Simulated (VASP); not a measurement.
**Ga4SnS3: single point with PBE**

The system is Ga4SnS3.

```
Ga Sn S
1.0
     4.09194    0.00000    0.00000
     0.00000    4.09194    0.00000
     0.00000    0.00000   10.12041
Ga Sn S
4 1 3
Cartesian
  0.0000 0.0000 2.6826
  2.0460 2.0460 0.0000
  0.0000 0.0000 7.4378
  2.0460 2.0460 5.0602
  0.0000 0.0000 0.0000
  2.0460 2.0460 7.4386
  0.0000 0.0000 5.0602
  2.0460 2.0460 2.6819
```

The cell was generated, and may not be a known phase.

```yaml
Program: VASP 6.6.1
Task: single point
Functional: PBE
Potentials_or_basis: VASP PAW PBE potentials, release 64 (Ga_d, Sn_d, S)
Cutoff: 500 eV
k_mesh: 4 × 4 × 2
Occupations: gaussian, width 0.1 eV
Spin: no spin polarisation
```

```
Pressure               : -0.4 GPa
Largest force          : 0.243 eV/Å
Band gap on the k mesh : zero (bands 42 and 43 overlap by 2.92 eV)
```

Forces in eV/Å, atoms in the order of the input:
```
Ga   0.000  0.000  0.243
Ga   0.000  0.000  0.000
Ga   0.000  0.000 -0.243
Ga   0.000  0.000  0.000
Sn   0.000  0.000  0.000
S    0.000  0.000  0.053
S    0.000  0.000  0.000
S    0.000  0.000 -0.053
```

Stress tensor (GPa, compression positive):
```
-3.36  0.00  0.00
 0.00 -3.36  0.00
 0.00  0.00  5.63
```

Levels at points of the mesh, in eV from the Fermi level:
| k point | band 39 | band 40 | band 41 | band 42 | band 43 | band 44 | band 45 | band 46 |
| --- | --- | --- | --- | --- | --- | --- | --- | --- |
| (0.00, 0.00, 0.00) | -2.02 | -2.02 | -0.65 | 0.01 | 0.01 | 0.78 | 1.62 | 3.43 |
| (0.50, 0.00, 0.00) | -1.72 | -0.94 | -0.26 | 0.91 | 1.26 | 1.32 | 2.10 | 2.40 |
| (0.50, 0.50, 0.00) | -3.77 | -3.19 | -2.78 | -2.00 | -2.00 | 1.33 | 3.50 | 3.90 |
| (0.00, 0.00, 0.50) | -1.81 | -1.81 | -1.77 | -0.05 | -0.05 | 1.30 | 1.70 | 3.72 |
| (0.50, 0.00, 0.50) | -2.06 | -1.37 | 0.61 | 0.71 | 0.90 | 1.14 | 1.18 | 2.18 |
| (0.50, 0.50, 0.50) | -2.96 | -2.52 | -2.52 | -1.82 | -0.51 | -0.35 | 0.82 | 4.23 |

Run time: 2.3 min on 1 thread of Intel Xeon 8481C, on a shared host, peak memory 0.29 GiB.

Caveat: the k points lie up to 0.38 Å⁻¹ apart, too coarse for converged energies and pressures of a metal; spin-orbit coupling is left out, which moves the levels of the heavy elements.
